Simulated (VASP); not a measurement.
# Tl (Im-3m) in VASP: notebook, part 2 of 3

VASP 6.6.1.

### Step 4. Single point, r2SCAN (33.71 Å³/atom)

This run uses another cell than the first one, of 33.71 Å³/atom.

POSCAR reads:

```
Tl
1.0
   -2.0350082637      2.0350082637      2.0350082637
    2.0350082637     -2.0350082637      2.0350082637
    2.0350082637      2.0350082637     -2.0350082637
Tl
1
Direct
    0.0000000000      0.0000000000      0.0000000000
```

INCAR.step1 reads:

```
SYSTEM = Tl
ALGO = Normal ; EDIFF = 1E-4
ENCUT = 520 ; GGA = PE
ISMEAR = -1 ; LASPH = .TRUE.
LCHARG = .FALSE. ; LREAL = .FALSE.
LWAVE = .TRUE. ; NBANDS = 12
NELM = 80 ; PREC = Accurate
SIGMA = 0.1
```

INCAR.step2 reads:

```
SYSTEM = Tl
ALGO = Normal ; EDIFF = 1E-6
ENCUT = 520 ; ISIF = 2
ISMEAR = -1 ; ISTART = 1
LASPH = .TRUE. ; LCHARG = .FALSE.
LMIXTAU = .TRUE. ; LREAL = .FALSE.
LWAVE = .FALSE. ; METAGGA = R2SCAN
NBANDS = 12 ; NELM = 80
PREC = Accurate ; SIGMA = 0.1
```

KPOINTS reads:

```
k-points
0
G
  13 13 13
  0 0 0
```

Command:

```
$ cat potpaw_PBE.64/Tl_d/POTCAR > POTCAR
$ cp INCAR.step1 INCAR
$ mpirun -np 1 vasp_std > vasp.out
$ cp INCAR.step2 INCAR
$ mpirun -np 1 vasp_std > vasp.out
```

It took 2.9 min on 1 thread of Intel Xeon 8259CL, shared host; peak memory 0.19 GiB.

Results (log left out):

```
Free energy            : -53.1475 eV
Pressure               : -2.7 GPa
Band gap on the k mesh : zero (an odd number of electrons rules out a gap without spin polarisation)
```

Levels at points of the mesh, in eV from the Fermi level:
| k point | band 3 | band 4 | band 5 | band 6 | band 7 | band 8 | band 9 | band 10 |
| --- | --- | --- | --- | --- | --- | --- | --- | --- |
| (0.00, 0.00, 0.00) | -12.11 | -11.81 | -11.81 | -9.45 | 9.37 | 9.37 | 9.37 | 12.53 |

Caveat: the PAW data sets were made with another functional, which shifts forces and pressure a little; spin-orbit coupling is left out, which moves the levels of the heavy elements.

### Step 5. Single point, r2SCAN

This run uses another cell than the first one, of 30.10 Å³/atom.

POSCAR reads:

```
Tl
1.0
   -1.9595672367      1.9595672367      1.9595672367
    1.9595672367     -1.9595672367      1.9595672367
    1.9595672367      1.9595672367     -1.9595672367
Tl
1
Direct
    0.0000000000      0.0000000000      0.0000000000
```

INCAR.step1 reads:

```
SYSTEM = Tl
PREC = Accurate ; ENCUT = 520
ISMEAR = -1 ; SIGMA = 0.1
LREAL = .FALSE. ; LASPH = .TRUE.
NELM = 100 ; NBANDS = 12
GGA = PE ; ALGO = Normal
EDIFF = 1E-4 ; LWAVE = .TRUE.
LCHARG = .FALSE.
```

INCAR.step2 reads:

```
SYSTEM = Tl
PREC = Accurate ; ENCUT = 520
EDIFF = 1E-7 ; ISMEAR = -1
SIGMA = 0.1 ; LREAL = .FALSE.
LASPH = .TRUE. ; NELM = 100
ALGO = Normal ; ISIF = 2
LWAVE = .FALSE. ; LCHARG = .FALSE.
METAGGA = R2SCAN ; LMIXTAU = .TRUE.
NBANDS = 12 ; ISTART = 1
```

KPOINTS reads:

```
regular mesh
0
G
  19 19 19
  0 0 0
```

Command:

```
$ cat potpaw_PBE.64/Tl_d/POTCAR > POTCAR
$ cp INCAR.step1 INCAR
$ mpirun -np 1 vasp_std > vasp.out
$ cp INCAR.step2 INCAR
$ mpirun -np 1 vasp_std > vasp.out
```

It took 7.2 min on 1 thread of Intel Xeon 8259CL, shared host; peak memory 0.22 GiB.

Results (log left out):

```
Free energy            : -53.1803 eV
Pressure               : 0.0 GPa
Band gap on the k mesh : zero (an odd number of electrons rules out a gap without spin polarisation)
```

Levels at points of the mesh, in eV from the Fermi level:
| k point | band 3 | band 4 | band 5 | band 6 | band 7 | band 8 | band 9 | band 10 |
| --- | --- | --- | --- | --- | --- | --- | --- | --- |
| (0.00, 0.00, 0.00) | -12.21 | -11.81 | -11.81 | -10.13 | 10.55 | 10.55 | 10.55 | 12.89 |

Caveat: the PAW data sets were made with another functional, which shifts forces and pressure a little; spin-orbit coupling is left out, which moves the levels of the heavy elements.

### Step 6. Relaxation of cell and atoms, r2SCAN

This run uses another cell than the first one, of 28.04 Å³/atom.

POSCAR reads:

```
Tl
1.0
   -1.9137783729      1.9137783729      1.9137783729
    1.9137783729     -1.9137783729      1.9137783729
    1.9137783729      1.9137783729     -1.9137783729
Tl
1
Direct
    0.0000000000      0.0000000000      0.0000000000
```

INCAR.step1 reads:

```
SYSTEM = Tl
PREC = Accurate
ENCUT = 600
ISMEAR = -1
SIGMA = 0.1
LREAL = .False.
LASPH = .True.
NELM = 80
GGA = PE
ALGO = Normal
EDIFF = 1E-4
LWAVE = .True.
LCHARG = .False.
```

INCAR.step2 reads:

```
SYSTEM = Tl
PREC = Accurate
ENCUT = 600
EDIFF = 1E-6
ISMEAR = -1
SIGMA = 0.1
LREAL = .False.
LASPH = .True.
NELM = 80
ALGO = Normal
ISIF = 3
LWAVE = .False.
LCHARG = .False.
METAGGA = R2SCAN
LMIXTAU = .True.
IBRION = 2
NSW = 80
EDIFFG = -0.01
ISTART = 1
```

KPOINTS reads:

```
Automatic mesh
0
Gamma
  12 12 12
  0 0 0
```

Potentials or basis: VASP PAW PBE potentials, release 64 (Tl_d).

Command:

```
$ cat potpaw_PBE.64/Tl_d/POTCAR > POTCAR
$ cp INCAR.step1 INCAR
$ mpirun -np 1 vasp_std > vasp.out
$ cp INCAR.step2 INCAR
$ mpirun -np 1 vasp_std > vasp.out
```

OUTCAR:

```text
SYSTEM = Tl
   PREC = Accurate
   ENCUT = 600
   EDIFF = 1E-6
   ISMEAR = -1
   LREAL = .False.
   LASPH = .True.
   NELM = 80
   ISIF = 3
   METAGGA = R2SCAN
   IBRION = 2
   NSW = 80
   EDIFFG = -0.01
   ISTART = 1

 ion  position               nearest neighbor table
   1  0.000  0.000  0.000-

  LATTYP: Found a body centered cubic cell.
 ALAT       =     3.8275567458

  Lattice vectors:

 A1 = (  -1.9137783729,   1.9137783729,   1.9137783729)
 A2 = (   1.9137783729,  -1.9137783729,   1.9137783729)
 A3 = (   1.9137783729,   1.9137783729,  -1.9137783729)

Analysis of symmetry for initial positions (statically):
=====================================================================
 Subroutine PRICEL returns:
 Original cell was already a primitive cell.

 Routine SETGRP: Setting up the symmetry group for a
 body centered cubic supercell.

 Subroutine GETGRP returns: Found 48 space group operations
 (whereof 48 operations were pure point group operations)
 out of a pool of 48 trial point group operations.

[... 209 lines left out ...]
 fundamental gap:      0.0935010599
 Fermi energy:         6.0313477123

 k-point     1 :       0.0000    0.0000    0.0000
  band No.  band energies     occupation
      1      -6.1366      2.00000
      2      -6.1366      2.00000
      3      -6.1366      2.00000
      4      -5.7379      2.00000
      5      -5.7379      2.00000
      6      -4.0756      2.00000
      7      16.6517      0.00000
      8      16.6517      0.00000
      9      16.6517      0.00000
     10      18.9729      0.00000
[... 287 lines left out ...]
 k-point    24 :       0.4167    0.0833    0.0833
  band No.  band energies     occupation
      1      -6.2733      2.00000
      2      -6.1962      2.00000
      3      -5.7568      2.00000
      4      -5.7381      2.00000
      5      -5.5685      2.00000
      6       0.8748      2.00000
      7       3.8811      2.00000
      8      10.0343      0.00000
      9      11.6810      0.00000
     10      18.7250      0.00000

 [... further k-points ...]

------------------------ aborting loop because EDIFF is reached ----------------------------------------

  FORCE on cell =-STRESS in cart. coord.  units (eV):
  Direction    XX          YY          ZZ          XY          YZ          ZX
  --------------------------------------------------------------------------------------
  -------------------------------------------------------------------------------------
  Total       -0.0095142     -0.0095142     -0.0095142      0.0000000      0.0000000     -0.0000000
  in kB       -0.5076681     -0.5076681     -0.5076681      0.0000000      0.0000000     -0.0000000
  external PRESSURE =      -0.5076681 kB  Pullay stress =       0.0000000 kB

 VOLUME and BASIS-vectors are now :
 -----------------------------------------------------------------------------
  energy-cutoff  :      600.00
  volume of cell :       30.03
      direct lattice vectors                 reciprocal lattice vectors
    -1.958006301  1.958006301  1.958006301     0.000000000  0.255361793  0.255361793
     1.958006301 -1.958006301  1.958006301     0.255361793  0.000000000  0.255361793
     1.958006301  1.958006301 -1.958006301     0.255361793  0.255361793  0.000000000

 POSITION                                       TOTAL-FORCE (eV/Angst)
 -----------------------------------------------------------------------------------
      0.00000      3.91601      0.00000        -0.000000      0.000000     -0.000000
 -----------------------------------------------------------------------------------
    total drift:                                0.000000      0.000000     -0.000000

  FREE ENERGIE OF THE ION-ELECTRON SYSTEM (eV)
  ---------------------------------------------------
  free  energy   TOTEN  =       -53.1781888291 eV

  energy  without entropy=      -53.1585704777  energy(sigma->0) =      -53.16837965

 reached required accuracy - stopping structural energy minimisation
```

OUTCAR.step1:

```text
SYSTEM = Tl
   PREC = Accurate
   ENCUT = 600
   ISMEAR = -1
   LREAL = .False.
   LASPH = .True.
[... 528 lines left out ...]
 -----------------------------------------------------------------------------------
      0.00000      0.00000      0.00000         0.000000      0.000000      0.000000
 -----------------------------------------------------------------------------------
    total drift:                               -0.000000     -0.000000     -0.000000

  FREE ENERGIE OF THE ION-ELECTRON SYSTEM (eV)
  ---------------------------------------------------
  free  energy   TOTEN  =        -2.1889553780 eV

  energy  without entropy=       -2.1709409990  energy(sigma->0) =       -2.17994819
```

OSZICAR.step1:

```text
N       E                     dE             d eps       ncg     rms          rms(c)
DAV:   1     0.542055887821E+02    0.54206E+02   -0.74957E+03  1504   0.128E+03
DAV:   2    -0.168024007219E+01   -0.55886E+02   -0.55048E+02  1522   0.246E+02
DAV:   3    -0.221550538408E+01   -0.53527E+00   -0.53480E+00  1644   0.231E+01
DAV:   4    -0.221790444772E+01   -0.23991E-02   -0.23990E-02  1614   0.176E+00
DAV:   5    -0.221793382558E+01   -0.29378E-04   -0.29377E-04  1556   0.190E-01    0.237E+00
DAV:   6    -0.219364102220E+01    0.24293E-01   -0.45555E-02  1554   0.223E+00    0.166E+00
DAV:   7    -0.218921319280E+01    0.44278E-02   -0.15765E-02  1528   0.129E+00    0.651E-01
DAV:   8    -0.218895230473E+01    0.26089E-03   -0.59984E-04  1554   0.272E-01    0.310E-02
DAV:   9    -0.218895537804E+01   -0.30733E-05   -0.41682E-06   818   0.263E-02
   1 F= -.21889554E+01 E0= -.21799482E+01  d E =-.180144E-01
```

Wall time 4.4 min (1 thread of Intel Xeon 8259CL, shared host); peak memory 0.19 GiB.

Results:

- Free energy: -53.1782 eV
- Relaxed volume: 30.03 Å³/atom
- Relaxed cell: a = 3.391 Å, b = 3.391 Å, c = 3.391 Å, α = 109.47°, β = 109.47°, γ = 109.47°
- Space group after relaxing (to 0.1 Å): Im-3m (No. 229)
- Energy gained by relaxing: 16.5 meV/atom
- Ionic steps: 2
- Pressure after relaxing: -0.1 GPa
- Band gap on the k mesh: zero (an odd number of electrons rules out a gap without spin polarisation)

The path:
| step | energy change (eV) | largest force (eV/Å) | pressure (GPa) | volume (Å³) |
| --- | --- | --- | --- | --- |
| 1 | 0.0000 | 0.0000 | 2.74 | 28.04 |
| 2 | -0.0165 | 0.0000 | -0.05 | 30.03 |

Final structure:
```
Tl
1.0
    -1.95801    1.95801    1.95801
     1.95801   -1.95801    1.95801
     1.95801    1.95801   -1.95801
Tl
1
Direct
  0.00000 0.00000 0.00000
```

Levels at points of the mesh, in eV from the Fermi level:
```csv
k point,band 3,band 4,band 5,band 6,band 7,band 8,band 9,band 10
"(0.00, 0.00, 0.00)",-12.17,-11.77,-11.77,-10.11,10.62,10.62,10.62,12.94
"(0.50, 0.00, 0.00)",-11.80,-11.77,-11.51,-5.30,-2.57,5.79,7.33,10.31
"(0.50, 0.50, 0.50)",-11.57,-11.57,-11.57,-1.99,1.49,1.49,1.49,6.81
```

Caveat: the PAW data sets were made with another functional, which shifts forces and pressure a little; spin-orbit coupling is left out, which moves the levels of the heavy elements.

(Part 2 of 3 ends here.)

The gap in the log of VASP goes by the Fermi energy; the results here count the filled bands.